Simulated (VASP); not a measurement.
# SnGe3Te4 (P-43m) in VASP: further runs, part 2 of 2

VASP 6.6.1. The steps go on from the part before.

## Step 3: Single point, PBE

This run uses another cell than the first one, of 36.83 Å³/atom.

INCAR

```
ALGO = Normal ; EDIFF = 1E-6
ENCUT = 500 ; GGA = PE
GGA_COMPAT = F ; ISIF = 2
ISMEAR = 0 ; LASPH = T
LCHARG = F ; LREAL = F
LWAVE = F ; NBANDS = 50
NELM = 120 ; PREC = Accurate
SIGMA = 0.2
```

KPOINTS

```
k-points
0
Gamma
  3 3 3
```

POSCAR

```
SnGe3Te4
1.0
    6.6542151182      0.0000000000      0.0000000000
    0.0000000000      6.6542151182      0.0000000000
    0.0000000000      0.0000000000      6.6542151182
Sn Ge Te
1 3 4
Direct
    0.5000000000      0.5000000000      0.5000000000
    0.0000000000      0.5000000000      0.5000000000
    0.5000000000      0.0000000000      0.5000000000
    0.5000000000      0.5000000000      0.0000000000
    0.2270041084      0.2270041084      0.2270041084
    0.2270041084      0.7729958916      0.7729958916
    0.7729958916      0.7729958916      0.2270041084
    0.7729958916      0.2270041084      0.7729958916
```

Potentials or basis: VASP PAW PBE potentials, release 64 (Sn_d, Ge_d, Te).

Started as:

```console
> cat potpaw_PBE.64/Sn_d/POTCAR potpaw_PBE.64/Ge_d/POTCAR potpaw_PBE.64/Te/POTCAR > POTCAR
> mpirun -np 1 vasp_std > vasp.out
```

OUTCAR:

```text
EDIFF = 1E-6
   ENCUT = 500
   GGA = PE
   ISIF = 2
   ISMEAR = 0
   LASPH = T
   LREAL = F
   NELM = 120
   PREC = Accurate

 ion  position               nearest neighbor table
   1  0.500  0.500  0.500-   5 3.15   6 3.15   7 3.15   8 3.15   3 3.33   4 3.33   2 3.33   4 3.33
                             3 3.33   2 3.33
   2  0.000  0.500  0.500-   5 2.98   6 2.98   7 2.98   8 2.98   1 3.33   1 3.33
   3  0.500  0.000  0.500-   5 2.98   6 2.98   7 2.98   8 2.98   1 3.33   1 3.33
   4  0.500  0.500  0.000-   5 2.98   6 2.98   7 2.98   8 2.98   1 3.33   1 3.33
   5  0.227  0.227  0.227-   2 2.98   3 2.98   4 2.98   1 3.15
   6  0.227  0.773  0.773-   2 2.98   3 2.98   4 2.98   1 3.15
   7  0.773  0.773  0.227-   2 2.98   3 2.98   4 2.98   1 3.15
   8  0.773  0.227  0.773-   2 2.98   3 2.98   4 2.98   1 3.15

  LATTYP: Found a simple cubic cell.
 ALAT       =     6.6542151182

  Lattice vectors:

 A1 = (   6.6542151182,   0.0000000000,   0.0000000000)
 A2 = (   0.0000000000,   6.6542151182,   0.0000000000)
 A3 = (   0.0000000000,   0.0000000000,   6.6542151182)

Analysis of symmetry for initial positions (statically):
=====================================================================
 Subroutine PRICEL returns:
 Original cell was already a primitive cell.

 Routine SETGRP: Setting up the symmetry group for a
 simple cubic supercell.

 Subroutine GETGRP returns: Found 24 space group operations
 (whereof 24 operations were pure point group operations)
 out of a pool of 48 trial point group operations.

The static configuration has the point symmetry T_d .

Analysis of symmetry for dynamics (positions and initial velocities):
=====================================================================
 Subroutine PRICEL returns:
 Original cell was already a primitive cell.

 Routine SETGRP: Setting up the symmetry group for a
 simple cubic supercell.

 Subroutine GETGRP returns: Found 24 space group operations
 (whereof 24 operations were pure point group operations)
 out of a pool of 48 trial point group operations.

The dynamic configuration has the point symmetry T_d .

 Subroutine INISYM returns: Found 24 space group operations
 (whereof 24 operations are pure point group operations),
 and found     1 'primitive' translations

----------------------------------------------------------------------------------------

                                     Primitive cell

  volume of cell :     294.6392

  direct lattice vectors                    reciprocal lattice vectors
     6.654215118  0.000000000  0.000000000     0.150280684  0.000000000  0.000000000
     0.000000000  6.654215118  0.000000000     0.000000000  0.150280684  0.000000000
     0.000000000  0.000000000  6.654215118     0.000000000  0.000000000  0.150280684

  length of vectors
     6.654215118  6.654215118  6.654215118     0.150280684  0.150280684  0.150280684

  position of ions in fractional coordinates (direct lattice)
     0.500000000  0.500000000  0.500000000
     0.000000000  0.500000000  0.500000000
     0.500000000  0.000000000  0.500000000
     0.500000000  0.500000000  0.000000000
     0.227004108  0.227004108  0.227004108
     0.227004108  0.772995892  0.772995892
     0.772995892  0.772995892  0.227004108
     0.772995892  0.227004108  0.772995892

[... 40 lines left out ...]
  0.333333  0.000000  0.000000      6.000000
  0.333333  0.333333  0.000000     12.000000
  0.333333  0.333333  0.333333      8.000000
   k-points           NKPTS =      4   k-points in BZ     NKDIM =      4   number of bands    NBANDS=     50
   number of dos      NEDOS =    301   number of ions     NIONS =      8
   total plane-waves  NPLWV = 125000
   dimension x,y,z NGX =    50 NGY =   50 NGZ =   50
   dimension x,y,z NGXF=   100 NGYF=  100 NGZF=  100
   ions per type =               1   3   4
   NGX,Y,Z   is equivalent  to a cutoff of  12.49, 12.49, 12.49 a.u.
   NGXF,Y,Z  is equivalent  to a cutoff of  24.98, 24.98, 24.98 a.u.
 SYSTEM =  unknown system
   PREC   = accura    normal or accurate (medium, high low for compatibility)
   ISTART =      0    job   : 0-new  1-cont  2-samecut
   ICHARG =      2    charge: 1-file 2-atom 10-const
   ISPIN  =      1    spin polarized calculation?
   LNONCOLLINEAR =      F non collinear calculations
   LSORBIT =      F    spin-orbit coupling
   LASPH  =      T    aspherical Exc in radial PAW
   ENCUT  =  500.0 eV  36.75 Ry    6.06 a.u.  12.13 12.13 12.13*2*pi/ulx,y,z
   NELM   =    120;   NELMIN=  2; NELMDL= -5     # of ELM steps
   EDIFF  = 0.1E-05   stopping-criterion for ELM
   LREAL  =      F    real-space projection
   EDIFFG = 0.1E-04   stopping-criterion for IOM
   NSW    =      0    number of steps for IOM
   IBRION =     -1    ionic relax: 0-MD 1-quasi-New 2-CG
   NFREE  =      0    steps in history (QN), initial steepest desc. (CG)
   ISIF   =      2    stress and relaxation
   ISYM   =      2    0-nonsym 1-usesym 2-fastsym
   POTIM  = 0.5000    time-step for ionic-motion
   TEBEG  =    0.0;   TEEND  =   0.0 temperature during run
   PSTRESS=    0.0 pullay stress
   NELECT =      80.0000    total number of electrons
   NUPDOWN=      -1.0000    fix difference up-down
   EMIN   =  10.00;   EMAX   =-10.00  energy-range for DOS
   EFERMI =   0.00;   METHOD = LEGACY
   ISMEAR =     0;   SIGMA  =   0.20  broadening in eV -4-tet -1-fermi 0-gaus
   EFERMI_NEDOS =   21; number of points for ismear=-14 and -15
   IALGO  =     38    algorithm
   IMIX   =      4    mixing-type and parameters
     AMIX     =   0.40;   BMIX     =  1.00
     AMIX_MAG =   1.60;   BMIX_MAG =  1.00
  volume/ion in A,a.u.               =      36.83       248.54
  Fermi-wavevector in a.u.,A,eV,Ry     =   1.060087  2.003273 15.290003  1.123783
  Thomas-Fermi vector in A             =   2.195455
   LORBIT       =      0    0 simple, 1 ext, 2 COOP (PROOUT), +10 PAW based schemes
   GGA     = PE    functional components
   LHFCALC =     F    Hartree Fock is set to
   AEXX    =    0.0000 exact exchange contribution
   IVDW    =     0    specifies the selected vdW correction
   LEPSILON=     F    determine dielectric tensor
   LRPA    =     F    only Hartree local field effects (RPA)
 non-spin polarized calculation
 Gauss-broadening in eV      SIGMA  =   0.20
  energy-cutoff  :      500.00
  volume of cell :      294.64
 maximum number of plane-waves:      7497
 NGX is ok and might be reduce to    50

 number of electron      79.9999973 magnetization

 Free energy of the ion-electron system (eV)
  ---------------------------------------------------
  ext. energy  EPLUGINS =         0.00000000
  ---------------------------------------------------
  free energy    TOTEN  =       -28.51334586 eV

  energy without entropy =      -28.49528696  energy(sigma->0) =      -28.50431641

 E-fermi :   3.8505     XC(G=0):  -8.3130

 val. band max:        3.6085525142   @ k =   0.3333   0.0000   0.0000
 cond. band min:       3.9995296737   @ k =   0.0000   0.0000   0.0000
 fundamental gap:      0.3909771596
 Fermi energy:         3.8505291375

 k-point     1 :       0.0000    0.0000    0.0000
  band No.  band energies     occupation
      1     -21.2120      2.00000
      2     -21.2116      2.00000
      3     -21.2116      2.00000
      4     -21.2074      2.00000
      5     -21.2074      2.00000
      6     -21.2074      2.00000
[... 201 lines left out ...]
     49       6.3392      0.00000
     50       7.2151      0.00000

------------------------ aborting loop because EDIFF is reached ----------------------------------------

  FORCE on cell =-STRESS in cart. coord.  units (eV):
  Direction    XX          YY          ZZ          XY          YZ          ZX
  --------------------------------------------------------------------------------------
  -------------------------------------------------------------------------------------
  Total        0.1331868      0.1331868      0.1331868     -0.0000000     -0.0000000      0.0000000
  in kB        0.7242378      0.7242378      0.7242378     -0.0000000     -0.0000000      0.0000000
  external PRESSURE =       0.7242378 kB  Pullay stress =       0.0000000 kB

 VOLUME and BASIS-vectors are now :
 -----------------------------------------------------------------------------
  energy-cutoff  :      500.00
  volume of cell :      294.64
      direct lattice vectors                 reciprocal lattice vectors
     6.654215118  0.000000000  0.000000000     0.150280684  0.000000000  0.000000000
     0.000000000  6.654215118  0.000000000     0.000000000  0.150280684  0.000000000
     0.000000000  0.000000000  6.654215118     0.000000000  0.000000000  0.150280684

 POSITION                                       TOTAL-FORCE (eV/Angst)
 -----------------------------------------------------------------------------------
      3.32711      3.32711      3.32711        -0.000000     -0.000000      0.000000
      0.00000      3.32711      3.32711         0.000000     -0.000000      0.000000
      3.32711      0.00000      3.32711         0.000000     -0.000000      0.000000
      3.32711      3.32711      0.00000         0.000000     -0.000000      0.000000
      1.51053      1.51053      1.51053         0.003763      0.003763      0.003763
      1.51053      5.14368      5.14368         0.003763     -0.003763     -0.003763
      5.14368      5.14368      1.51053        -0.003763     -0.003763      0.003763
      5.14368      1.51053      5.14368        -0.003763      0.003763     -0.003763
 -----------------------------------------------------------------------------------
    total drift:                               -0.000000     -0.000000     -0.000000

  FREE ENERGIE OF THE ION-ELECTRON SYSTEM (eV)
  ---------------------------------------------------
  free  energy   TOTEN  =       -28.5133458569 eV

  energy  without entropy=      -28.4952869571  energy(sigma->0) =      -28.50431641
```

Wall time 2.1 min (1 thread of Intel Xeon 8481C, shared host); peak memory 0.36 GiB.

What came out:

| Property | Result |
| --- | --- |
| Free energy | -28.5133 eV |
| Pressure | 0.1 GPa |
| Largest force | 0.007 eV/Å |
| Band gap on the k mesh | 0.39 eV (least direct gap 0.67 eV) |

Forces in eV/Å, atoms in the order of the input:
```
Sn   0.000  0.000  0.000
Ge   0.000  0.000  0.000
Ge   0.000  0.000  0.000
Ge   0.000  0.000  0.000
Te   0.004  0.004  0.004
Te   0.004 -0.004 -0.004
Te  -0.004 -0.004  0.004
Te  -0.004  0.004 -0.004
```

Levels at points of the mesh, in eV from the valence-band top:
| k point | band 36 | band 37 | band 38 | band 39 | band 40 | band 41 | band 42 | band 43 | band 44 | band 45 |
| --- | --- | --- | --- | --- | --- | --- | --- | --- | --- | --- |
| (0.00, 0.00, 0.00) | -1.54 | -1.54 | -0.94 | -0.90 | -0.90 | 0.39 | 0.39 | 0.39 | 1.09 | 1.09 |

Caveat: spin-orbit coupling is left out, which moves the levels of the heavy elements; an odd mesh through Γ misses points on the zone boundary, where band edges can lie.
